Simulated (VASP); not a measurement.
## TaO: single point with r2SCAN0

Crystal: TaO.

```
CELL_PARAMETERS angstrom
3.06611 0.00000 0.00000
-1.53306 2.65533 0.00000
0.00000 0.00000 3.85502
ATOMIC_POSITIONS crystal
Ta 0.00000 0.00000 0.50000
O 0.00000 0.00000 0.00000
```

```
Program             : VASP 6.6.1
Task                : single point
Functional          : r2SCAN0
Potentials or basis : VASP PAW PBE potentials, release 64 (Ta_pv, O)
Cutoff              : 580 eV
k mesh              : 5 × 5 × 4
Occupations         : fermi-dirac, width 0.05 eV
Spin                : no spin polarisation
```

```json
{
  "Pressure": "-7.8 GPa",
  "Band gap on the k mesh": "zero (an odd number of electrons rules out a gap without spin polarisation)"
}
```

Stress tensor (GPa, compression positive):
```
 -4.10   0.00   0.00
  0.00  -4.10   0.00
  0.00   0.00 -15.07
```

Levels at points of the mesh, in eV from the Fermi level:
| k point | band 4 | band 5 | band 6 | band 7 | band 8 | band 9 | band 10 | band 11 | band 12 | band 13 |
| --- | --- | --- | --- | --- | --- | --- | --- | --- | --- | --- |
| (0.00, 0.00, 0.00) | -23.66 | -7.23 | -5.64 | -4.16 | -4.16 | 0.58 | 0.58 | 4.06 | 4.06 | 7.71 |
| (0.00, 0.00, 0.50) | -21.90 | -10.30 | -6.90 | -5.30 | -5.30 | 0.68 | 0.68 | 4.83 | 6.72 | 6.72 |

Wall time 22 min on 1 thread of Oxide Virtual Turin-like Processor (shared host), peak memory 0.14 GiB.

Caveat: the k points lie up to 0.47 Å⁻¹ apart, too coarse for converged energies and pressures of a metal; the PAW data sets were made with another functional, which shifts forces and pressure a little; spin-orbit coupling is left out, which moves the levels of the heavy elements; an odd number of electrons without spin polarisation forces a metal; a magnetic or distorted state may lie lower.
